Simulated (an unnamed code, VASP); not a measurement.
## CuO: VASP beside the unnamed code

INCAR

```
  PREC = Accurate
  ENCUT = 520
  EDIFF = 1E-6
  ISMEAR = 1
  SIGMA = 0.02
  LREAL = F
  LASPH = T
  NELM = 60
  ALGO = Fast
  ISIF = 2
  LWAVE = F
  LCHARG = F
  GGA = PS
  NBANDS = 25
```

The input KPOINTS:

```
Automatic mesh
0
Gamma
  14 14 8
```

POSCAR

```
CuO
1.0
    2.8795009639      0.0000000000      0.0000000000
    0.0390727580      2.8792794796      0.0000000000
    0.0174953863      0.0172449008      5.1763391994
Cu O
2 2
Direct
    0.5000000000      0.0000000000      0.5000000000
    0.0000000000      0.5000000000      0.0000000000
    0.0015760300      0.9983282200      0.2501129000
    0.9984239700      0.0016717800      0.7498871000
```

Input for the unnamed code:

```yaml
crystal:
  lattice:
    - [2.8795009639, 0.0, 0.0]
    - [0.039072758, 2.8792794796, 0.0]
    - [0.0174953863, 0.0172449008, 5.1763391994]
  atoms:
    - { symbol: Cu, position: [0.5, 0.0, 0.5] }
    - { symbol: Cu, position: [0.0, 0.5, 0.0] }
    - { symbol: O, position: [0.00157603, 0.99832822, 0.2501129] }
    - { symbol: O, position: [0.99842397, 0.00167178, 0.7498871] }
basis:
  ecutwfc: 420
kpoints:
  mp_grid: { grid: [14, 14, 8] }
hamiltonian:
  xc: pbesol
scf:
  occupations: { method: methfessel_paxton, width: 0.02 }
output:
  forces: true
  stress: true
  eigenvalues: true
```

Alike in both runs: task single point; functional PBEsol; k mesh 14 × 14 × 8; occupations methfessel-paxton of order 1, width 0.02 eV; no spin polarisation.

|  | VASP | unnamed code |
| --- | --- | --- |
| version | VASP 6.6.1 | unnamed code |
| potentials or method | VASP PAW PBE potentials, release 64 (Cu, O) | scalar-relativistic, plane waves, PAW |
| plane-wave cutoff (eV) | 520 | 420 |
| valence electrons in the cell | 34 | 50 |

The unnamed code gave:

- gap on the k mesh at the Fermi level (eV): none
- pressure (GPa): -2.1
- traceless stress, the component that is largest in VASP (GPa): -2.47
- rms of the force components (eV/Å): 0.005

Task: Estimate VASP's values.

Result: gap on the k mesh at the Fermi level (eV): none; pressure (GPa): -1.5; traceless stress, the component that is largest in VASP (GPa): -2.17; rms of the force components (eV/Å): 0.004.

VASP's potentials were made for PBE, not for PBEsol. Atom by atom the forces differ by 0.001 eV/Å (rms over components). A gap of «none» marks a metal or a gap that the smearing closes. VASP's potentials hold 34 valence electrons a cell and the unnamed code's 50, so a difference there can come from the potentials and not from the codes.

Run times:

|  | VASP | unnamed code |
| --- | --- | --- |
| wall time | not given | 46 s |
| run on | 1 core | 1 thread |
| processor | virtual AMD Turin | Intel Xeon Platinum 8259CL (Skylake/Cascade Lake) |
| launch command | `mpirun -np 1 vasp_std > vasp.out` | `dft run input.yaml --threads 1 --pin off --max-ram 2560MiB --backend cpu --events-out ev --progress --plain --runs-dir out` |

Each run was timed once on a shared host, so it is rough. A time includes anything else that the run computed. The unnamed code was a development build. These times show the scale of the cost.
